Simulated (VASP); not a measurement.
# Zr2Te3O (R-3m) in VASP: single point with PBE

Aim: the single point of Zr2Te3O with PBE.

All numbers are computed with VASP 6.6.1; they aren't measurements. Logs are shortened: lines on timing, memory, paths and dates and some standing lists are left out, and cuts for length are marked.

## (1) The cell of the first run

The structure is trigonal, space group R-3m (No. 166). Conventional cell: a = 6.609 Å, b = 6.609 Å, c = 10.812 Å, α = 90.00°, β = 90.00°, γ = 120.00°. Within 3.9 Å of Zr (site symmetry 3m) lie 9 Te at 2.83 to 3.64 Å and 4 Zr at 3.04 to 3.86 Å and 4 O at 3.83 to 3.89 Å. Within 3.7 Å of Te (site symmetry 2/m) lie 2 O at 2.62 Å and 6 Zr at 2.83 to 3.64 Å and 4 Te at 3.30 Å. O (site symmetry -3m) has 6 Te at 2.62 Å within 3.5 Å.

The cell was generated, and may not be a known phase.

## (2) Single point, PBE

INCAR

```
ALGO = Normal
EDIFF = 1E-6
ENCUT = 600
GGA = PE
GGA_COMPAT = F
ISIF = 2
ISMEAR = 0
LASPH = T
LCHARG = F
LREAL = F
LWAVE = F
NBANDS = 33
NELM = 120
PREC = Accurate
SIGMA = 0.15
```

KPOINTS

```
k-points
0
Gamma
  3 3 3
```

POSCAR

```
Zr2Te3O
1.0
    3.3044147291      1.9078047324      3.6040177692
   -3.3044147291      1.9078047324      3.6040177692
    0.0000000000     -3.8156094677      3.6040177676
Zr Te O
2 3 1
Direct
    0.6406078453      0.6406078453      0.6406078453
    0.3593921547      0.3593921547      0.3593921547
    0.0000000000      0.0000000000      0.5000000000
    0.5000000000      0.0000000000      0.0000000000
    0.0000000000      0.5000000000      0.0000000000
    0.0000000000      0.0000000000      0.0000000000
```

Potentials or basis: VASP PAW PBE potentials, release 64 (Zr_sv, Te, O).

The run is started by

```bash
> cat potpaw_PBE.64/Zr_sv/POTCAR potpaw_PBE.64/Te/POTCAR potpaw_PBE.64/O/POTCAR > POTCAR
> mpirun -np 1 vasp_std > vasp.out
```

OUTCAR:

```text
EDIFF = 1E-6
   ENCUT = 600
   GGA = PE
   ISIF = 2
   ISMEAR = 0
   LASPH = T
   LREAL = F
   NELM = 120
   PREC = Accurate

 ion  position               nearest neighbor table
   1  0.641  0.641  0.641-   4 2.83   5 2.83   3 2.83   2 3.04   4 3.64   5 3.64   3 3.64   3 3.64
                             4 3.64   5 3.64   2 3.86   2 3.86   2 3.86
   2  0.359  0.359  0.359-   4 2.83   5 2.83   3 2.83   1 3.04   4 3.64   5 3.64   3 3.64   3 3.64
                             5 3.64   4 3.64   1 3.86   1 3.86   1 3.86
   3  0.000  0.000  0.500-   6 2.62   6 2.62   1 2.83   2 2.83   5 3.30   4 3.30   5 3.30   4 3.30
                             2 3.64   1 3.64   2 3.64   1 3.64
   4  0.500  0.000  0.000-   6 2.62   6 2.62   1 2.83   2 2.83   5 3.30   5 3.30   3 3.30   3 3.30
                             2 3.64   1 3.64   1 3.64   2 3.64
   5  0.000  0.500  0.000-   6 2.62   6 2.62   1 2.83   2 2.83   4 3.30   4 3.30   3 3.30   3 3.30
                             2 3.64   1 3.64   2 3.64   1 3.64
   6  0.000  0.000  0.000-   3 2.62   3 2.62   5 2.62   4 2.62   5 2.62   4 2.62

  LATTYP: Found a trigonal (rhomboedric) cell.
 ALAT       =     5.2486016880
 COS(alpha) =     0.2072580096

  Lattice vectors:

 A1 = (   3.3044147291,   1.9078047324,   3.6040177692)
 A2 = (  -3.3044147291,   1.9078047324,   3.6040177692)
 A3 = (   0.0000000000,  -3.8156094677,   3.6040177676)

Analysis of symmetry for initial positions (statically):
=====================================================================
 Subroutine PRICEL returns:
 Original cell was already a primitive cell.

 Routine SETGRP: Setting up the symmetry group for a
 trigonal (rhombohedral) supercell.

 Subroutine GETGRP returns: Found 12 space group operations
 (whereof 12 operations were pure point group operations)
 out of a pool of 12 trial point group operations.

The static configuration has the point symmetry D_3d.

Analysis of symmetry for dynamics (positions and initial velocities):
=====================================================================
 Subroutine PRICEL returns:
 Original cell was already a primitive cell.

 Routine SETGRP: Setting up the symmetry group for a
 trigonal (rhombohedral) supercell.

 Subroutine GETGRP returns: Found 12 space group operations
 (whereof 12 operations were pure point group operations)
 out of a pool of 12 trial point group operations.

The dynamic configuration has the point symmetry D_3d.

 Subroutine INISYM returns: Found 12 space group operations
 (whereof 12 operations are pure point group operations),
 and found     1 'primitive' translations

----------------------------------------------------------------------------------------

                                     Primitive cell

  volume of cell :     136.3222

  direct lattice vectors                    reciprocal lattice vectors
     3.304414729  1.907804732  3.604017769     0.151312726  0.087360443  0.092489370
    -3.304414729  1.907804732  3.604017769    -0.151312726  0.087360443  0.092489370
     0.000000000 -3.815609468  3.604017768     0.000000000 -0.174720886  0.092489370

  length of vectors
     5.248601688  5.248601688  5.248601688     0.197690849  0.197690849  0.197690849

  position of ions in fractional coordinates (direct lattice)
     0.640607845  0.640607845  0.640607845
     0.359392155  0.359392155  0.359392155
     1.000000000  1.000000000  0.500000000
     0.500000000  0.000000000  0.000000000
     0.000000000  0.500000000  0.000000000
     0.000000000  0.000000000  0.000000000

  ion indices of the primitive-cell ions
   primitive index   ion index
                 1           1
                 2           2
                 3           3
                 4           4
                 5           5
                 6           6

----------------------------------------------------------------------------------------

 KPOINTS: k-points

Automatic generation of k-mesh.
 Grid dimensions read from file:
 generate k-points for:    3    3    3

 Generating k-lattice:

  Cartesian coordinates                     Fractional coordinates (reciprocal lattice)
     0.050437575  0.029120148  0.030829790     0.333333333  0.000000000 -0.000000000
    -0.050437575  0.029120148  0.030829790     0.000000000  0.333333333 -0.000000000
     0.000000000 -0.058240295  0.030829790     0.000000000  0.000000000  0.333333333

  Length of vectors
     0.065896950  0.065896950  0.065896950

  Shift w.r.t. Gamma in fractional coordinates (k-lattice)
     0.000000000  0.000000000  0.000000000

 Subroutine IBZKPT returns following result:
 ===========================================

 Found      6 irreducible k-points:

 Following reciprocal coordinates:
            Coordinates               Weight
  0.000000  0.000000  0.000000      1.000000
  0.333333  0.000000  0.000000      6.000000
  0.333333  0.333333  0.000000      6.000000
 -0.333333  0.333333  0.000000      6.000000
  0.333333  0.333333  0.333333      2.000000
 -0.333333  0.333333  0.333333      6.000000
   k-points           NKPTS =      6   k-points in BZ     NKDIM =      6   number of bands    NBANDS=     33
   number of dos      NEDOS =    301   number of ions     NIONS =      6
   total plane-waves  NPLWV =  74088
   dimension x,y,z NGX =    42 NGY =   42 NGZ =   42
   dimension x,y,z NGXF=    84 NGYF=   84 NGZF=   84
   ions per type =               2   3   1
   NGX,Y,Z   is equivalent  to a cutoff of  13.30, 13.30, 13.30 a.u.
   NGXF,Y,Z  is equivalent  to a cutoff of  26.61, 26.61, 26.61 a.u.
 SYSTEM =  unknown system
   PREC   = accura    normal or accurate (medium, high low for compatibility)
   ISTART =      0    job   : 0-new  1-cont  2-samecut
   ICHARG =      2    charge: 1-file 2-atom 10-const
   ISPIN  =      1    spin polarized calculation?
   LNONCOLLINEAR =      F non collinear calculations
   LSORBIT =      F    spin-orbit coupling
   LASPH  =      T    aspherical Exc in radial PAW
   ENCUT  =  600.0 eV  44.10 Ry    6.64 a.u.  10.48 10.48 10.48*2*pi/ulx,y,z
   NELM   =    120;   NELMIN=  2; NELMDL= -5     # of ELM steps
   EDIFF  = 0.1E-05   stopping-criterion for ELM
   LREAL  =      F    real-space projection
   EDIFFG = 0.1E-04   stopping-criterion for IOM
   NSW    =      0    number of steps for IOM
   IBRION =     -1    ionic relax: 0-MD 1-quasi-New 2-CG
   NFREE  =      0    steps in history (QN), initial steepest desc. (CG)
   ISIF   =      2    stress and relaxation
   ISYM   =      2    0-nonsym 1-usesym 2-fastsym
   POTIM  = 0.5000    time-step for ionic-motion
   TEBEG  =    0.0;   TEEND  =   0.0 temperature during run
   PSTRESS=    0.0 pullay stress
   NELECT =      48.0000    total number of electrons
   NUPDOWN=      -1.0000    fix difference up-down
   EMIN   =  10.00;   EMAX   =-10.00  energy-range for DOS
   EFERMI =   0.00;   METHOD = LEGACY
   ISMEAR =     0;   SIGMA  =   0.15  broadening in eV -4-tet -1-fermi 0-gaus
   EFERMI_NEDOS =   21; number of points for ismear=-14 and -15
   IALGO  =     38    algorithm
   IMIX   =      4    mixing-type and parameters
     AMIX     =   0.40;   BMIX     =  1.00
     AMIX_MAG =   1.60;   BMIX_MAG =  1.00
  volume/ion in A,a.u.               =      22.72       153.32
  Fermi-wavevector in a.u.,A,eV,Ry     =   1.156023  2.184566 18.182669  1.336388
  Thomas-Fermi vector in A             =   2.292646
   LORBIT       =      0    0 simple, 1 ext, 2 COOP (PROOUT), +10 PAW based schemes
   GGA     = PE    functional components
   LHFCALC =     F    Hartree Fock is set to
   AEXX    =    0.0000 exact exchange contribution
   IVDW    =     0    specifies the selected vdW correction
   LEPSILON=     F    determine dielectric tensor
   LRPA    =     F    only Hartree local field effects (RPA)
 non-spin polarized calculation
 Gauss-broadening in eV      SIGMA  =   0.15
  energy-cutoff  :      600.00
  volume of cell :      136.32
 maximum number of plane-waves:      4568
 NGX is ok and might be reduce to    42

 number of electron      48.0000002 magnetization

 Free energy of the ion-electron system (eV)
  ---------------------------------------------------
  ext. energy  EPLUGINS =         0.00000000
  ---------------------------------------------------
  free energy    TOTEN  =       -31.35535694 eV

  energy without entropy =      -31.26127209  energy(sigma->0) =      -31.30831452

 E-fermi :   8.9212     XC(G=0): -10.5550

 val. band max:        8.8924057569   @ k =   0.3333   0.3333   0.0000
 cond. band min:       8.9706635528   @ k =   0.3333   0.0000   0.0000
 fundamental gap:      0.0782577959
 Fermi energy:         8.9212097518

 k-point     1 :       0.0000    0.0000    0.0000
  band No.  band energies     occupation
      1     -40.6586      2.00000
      2     -40.6117      2.00000
      3     -18.7773      2.00000
      4     -18.7601      2.00000
      5     -18.7601      2.00000
      6     -18.7506      2.00000
[... 25 lines left out ...]
     32      11.6536      0.00000
     33      11.6538      0.00000

 k-point     2 :       0.3333    0.0000    0.0000
  band No.  band energies     occupation
      1     -40.6571      2.00000
      2     -40.6131      2.00000
      3     -18.7898      2.00000
      4     -18.7816      2.00000
      5     -18.7640      2.00000
      6     -18.7458      2.00000
[... 25 lines left out ...]
     32      11.3679      0.00000
     33      11.4061      0.00000

 k-point     3 :       0.3333    0.3333    0.0000
  band No.  band energies     occupation
      1     -40.6556      2.00000
      2     -40.6145      2.00000
      3     -18.8048      2.00000
      4     -18.7875      2.00000
      5     -18.7628      2.00000
      6     -18.7479      2.00000
[... 25 lines left out ...]
     32      11.4781      0.00000
     33      11.7223      0.00000

 k-point     4 :      -0.3333    0.3333    0.0000
  band No.  band energies     occupation
      1     -40.6555      2.00000
      2     -40.6146      2.00000
      3     -18.8050      2.00000
      4     -18.7860      2.00000
      5     -18.7666      2.00000
      6     -18.7444      2.00000
[... 25 lines left out ...]
     32      11.2253      0.00000
     33      11.8859      0.00000

 k-point     5 :       0.3333    0.3333    0.3333
  band No.  band energies     occupation
      1     -40.6541      2.00000
      2     -40.6159      2.00000
      3     -18.7997      2.00000
      4     -18.7997      2.00000
      5     -18.7919      2.00000
      6     -18.7140      2.00000
[... 25 lines left out ...]
     32      10.7216      0.00000
     33      10.7216      0.00000

 k-point     6 :      -0.3333    0.3333    0.3333
  band No.  band energies     occupation
      1     -40.6538      2.00000
      2     -40.6163      2.00000
      3     -18.8024      2.00000
      4     -18.8013      2.00000
      5     -18.7861      2.00000
      6     -18.7191      2.00000
[... 25 lines left out ...]
     32      11.4314      0.00000
     33      11.6353      0.00000

------------------------ aborting loop because EDIFF is reached ----------------------------------------

  FORCE on cell =-STRESS in cart. coord.  units (eV):
  Direction    XX          YY          ZZ          XY          YZ          ZX
  --------------------------------------------------------------------------------------
  -------------------------------------------------------------------------------------
  Total        0.4060002      0.4060002     -0.2119790     -0.0000000      0.0000000      0.0000000
  in kB        4.7716674      4.7716674     -2.4913618     -0.0000000      0.0000000      0.0000000
  external PRESSURE =       2.3506577 kB  Pullay stress =       0.0000000 kB

 VOLUME and BASIS-vectors are now :
 -----------------------------------------------------------------------------
  energy-cutoff  :      600.00
  volume of cell :      136.32
      direct lattice vectors                 reciprocal lattice vectors
     3.304414729  1.907804732  3.604017769     0.151312726  0.087360443  0.092489370
    -3.304414729  1.907804732  3.604017769    -0.151312726  0.087360443  0.092489370
     0.000000000 -3.815609468  3.604017768     0.000000000 -0.174720886  0.092489370

 POSITION                                       TOTAL-FORCE (eV/Angst)
 -----------------------------------------------------------------------------------
      0.00000     -0.00000      6.92629         0.000000     -0.000000      0.044223
      0.00000     -0.00000      3.88577         0.000000      0.000000     -0.044223
      0.00000     -1.90780      1.80201         0.000000     -0.000000      0.000000
      1.65221      0.95390      1.80201        -0.000000     -0.000000      0.000000
     -1.65221      0.95390      1.80201        -0.000000     -0.000000      0.000000
      0.00000      0.00000      0.00000         0.000000     -0.000000      0.000000
 -----------------------------------------------------------------------------------
    total drift:                               -0.000000      0.000000     -0.000000

  FREE ENERGIE OF THE ION-ELECTRON SYSTEM (eV)
  ---------------------------------------------------
  free  energy   TOTEN  =       -31.3553569446 eV

  energy  without entropy=      -31.2612720916  energy(sigma->0) =      -31.30831452
```

Run time: 74 s. Hardware: 1 thread of Intel Xeon (Emerald Rapids), shared host; peak memory 0.27 GiB.

Results:

```yaml
Free_energy: -31.3554 eV
Pressure: 0.2 GPa
Largest_force: 0.044 eV/Å
Band_gap_on_the_k_mesh: zero (bands 24 and 25 overlap by 0.40 eV)
```

Forces on the atoms (eV/Å):
```
Zr   0.000  0.000  0.044
Zr   0.000  0.000 -0.044
Te   0.000  0.000  0.000
Te   0.000  0.000  0.000
Te   0.000  0.000  0.000
O    0.000  0.000  0.000
```

Caveat: the k points lie up to 0.41 Å⁻¹ apart; spin-orbit coupling is left out, which moves the levels of the heavy elements.

The gap in the log of VASP goes by the Fermi energy; the results here count the filled bands.